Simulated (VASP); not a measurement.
A run of VASP 6.6.1 is set up as follows.

The input POSCAR.step1:

```
GaSe
1.0
    3.6261929894      0.0000000000      0.0000000000
   -1.8130964947      3.1403752479      0.0000000000
    0.0000000000      0.0000000000     15.4263405127
Se Ga
4 4
Direct
    0.6666666667      0.3333333333      0.4000000000
    0.3333333333      0.6666666667      0.9000000000
    0.6666666667      0.3333333333      0.1000000000
    0.3333333333      0.6666666667      0.6000000000
    0.6666666667      0.3333333333      0.8230000000
    0.3333333333      0.6666666667      0.3230000000
    0.6666666667      0.3333333333      0.6770000000
    0.3333333333      0.6666666667      0.1770000000
```

POSCAR.step2

```
GaSe
1.0
    3.6656112188      0.0000000000      0.0000000000
   -1.8328056094      3.1745124359      0.0000000000
    0.0000000000      0.0000000000     15.5940312646
Se Ga
4 4
Direct
    0.6666666667      0.3333333333      0.4000000000
    0.3333333333      0.6666666667      0.9000000000
    0.6666666667      0.3333333333      0.1000000000
    0.3333333333      0.6666666667      0.6000000000
    0.6666666667      0.3333333333      0.8230000000
    0.3333333333      0.6666666667      0.3230000000
    0.6666666667      0.3333333333      0.6770000000
    0.3333333333      0.6666666667      0.1770000000
```

POSCAR.step3

```
GaSe
1.0
    3.7041994358      0.0000000000      0.0000000000
   -1.8520997179      3.2079308121      0.0000000000
    0.0000000000      0.0000000000     15.7581910257
Se Ga
4 4
Direct
    0.6666666667      0.3333333333      0.4000000000
    0.3333333333      0.6666666667      0.9000000000
    0.6666666667      0.3333333333      0.1000000000
    0.3333333333      0.6666666667      0.6000000000
    0.6666666667      0.3333333333      0.8230000000
    0.3333333333      0.6666666667      0.3230000000
    0.6666666667      0.3333333333      0.6770000000
    0.3333333333      0.6666666667      0.1770000000
```

POSCAR.step4

```
GaSe
1.0
    3.7420000000      0.0000000000      0.0000000000
   -1.8710000000      3.2406670610      0.0000000000
    0.0000000000      0.0000000000     15.9190000000
Se Ga
4 4
Direct
    0.6666666667      0.3333333333      0.4000000000
    0.3333333333      0.6666666667      0.9000000000
    0.6666666667      0.3333333333      0.1000000000
    0.3333333333      0.6666666667      0.6000000000
    0.6666666667      0.3333333333      0.8230000000
    0.3333333333      0.6666666667      0.3230000000
    0.6666666667      0.3333333333      0.6770000000
    0.3333333333      0.6666666667      0.1770000000
```

File POSCAR.step5:

```
GaSe
1.0
    3.7790519146      0.0000000000      0.0000000000
   -1.8895259573      3.2727549603      0.0000000000
    0.0000000000      0.0000000000     16.0766241124
Se Ga
4 4
Direct
    0.6666666667      0.3333333333      0.4000000000
    0.3333333333      0.6666666667      0.9000000000
    0.6666666667      0.3333333333      0.1000000000
    0.3333333333      0.6666666667      0.6000000000
    0.6666666667      0.3333333333      0.8230000000
    0.3333333333      0.6666666667      0.3230000000
    0.6666666667      0.3333333333      0.6770000000
    0.3333333333      0.6666666667      0.1770000000
```

Contents of POSCAR.step6:

```
GaSe
1.0
    3.8153911815      0.0000000000      0.0000000000
   -1.9076955908      3.3042256886      0.0000000000
    0.0000000000      0.0000000000     16.2312165201
Se Ga
4 4
Direct
    0.6666666667      0.3333333333      0.4000000000
    0.3333333333      0.6666666667      0.9000000000
    0.6666666667      0.3333333333      0.1000000000
    0.3333333333      0.6666666667      0.6000000000
    0.6666666667      0.3333333333      0.8230000000
    0.3333333333      0.6666666667      0.3230000000
    0.6666666667      0.3333333333      0.6770000000
    0.3333333333      0.6666666667      0.1770000000
```

POSCAR.step7

```
GaSe
1.0
    3.8510511099      0.0000000000      0.0000000000
   -1.9255255550      3.3351080925      0.0000000000
    0.0000000000      0.0000000000     16.3829189254
Se Ga
4 4
Direct
    0.6666666667      0.3333333333      0.4000000000
    0.3333333333      0.6666666667      0.9000000000
    0.6666666667      0.3333333333      0.1000000000
    0.3333333333      0.6666666667      0.6000000000
    0.6666666667      0.3333333333      0.8230000000
    0.3333333333      0.6666666667      0.3230000000
    0.6666666667      0.3333333333      0.6770000000
    0.3333333333      0.6666666667      0.1770000000
```

File INCAR:

```
SYSTEM = GaSe
  GGA = ML
  LUSE_VDW = .True.
  AGGAC = 0.0
  ZAB_VDW = -1.8867
  ISMEAR = 0
  SIGMA = 0.03
  LWAVE = .False.
  LCHARG = .False.
  ISIF = 2
  NSW = 0
  PREC = Accurate
  LASPH = .True.
  LREAL = .False.
  ALGO = Normal
  EDIFF = 1E-7
  NELM = 120
  GGA_COMPAT = .False.
  ENCUT = 600
  EFERMI = MIDGAP
  KPAR = 8
```

Contents of KPOINTS:

```
Automatic mesh
0
Gamma
  11 11 3
  0 0 0
```

Potentials or basis: VASP PAW PBE potentials, release 64 (Se, Ga_d).

Command:

```sh
$ cat potpaw_PBE.64/Se/POTCAR potpaw_PBE.64/Ga_d/POTCAR > POTCAR
$ cp POSCAR.step1 POSCAR
$ mpirun -np 8 vasp_std > vasp.out
$ cp POSCAR.step2 POSCAR
$ mpirun -np 8 vasp_std > vasp.out
$ cp POSCAR.step3 POSCAR
$ mpirun -np 8 vasp_std > vasp.out
$ cp POSCAR.step4 POSCAR
$ mpirun -np 8 vasp_std > vasp.out
$ cp POSCAR.step5 POSCAR
$ mpirun -np 8 vasp_std > vasp.out
$ cp POSCAR.step6 POSCAR
$ mpirun -np 8 vasp_std > vasp.out
$ cp POSCAR.step7 POSCAR
$ mpirun -np 8 vasp_std > vasp.out
```

**Question.** What does it give for the bulk modulus at fixed shape and positions?

**Answer.** 43 GPa (rough).

**Question.** Estimate the equilibrium volume.

**Answer.** 27.58 Å³/atom (rough: see the caveat).

Energy against volume, from the lowest point:
```csv
volume (Å³/atom),energy (meV/atom)
21.959,228.00
22.683,160.44
23.406,107.14
24.130,66.06
24.854,35.47
25.578,13.87
26.302,0.00
```

Caveat: the minimum lies near or beyond the end of the volumes run; the cell was scaled at fixed shape and fractional positions, which overstates the stiffness of a crystal with free parameters, most of all of layers and chains; the PAW data sets were made with another functional, which shifts forces and pressure a little.

The vdW-DF2 equation of state behind this (8 atoms in its input) took 33 min of wall time on 8 MPI ranks of Intel Xeon Platinum 8259CL (Skylake/Cascade Lake). The host was shared, so the time is rough.
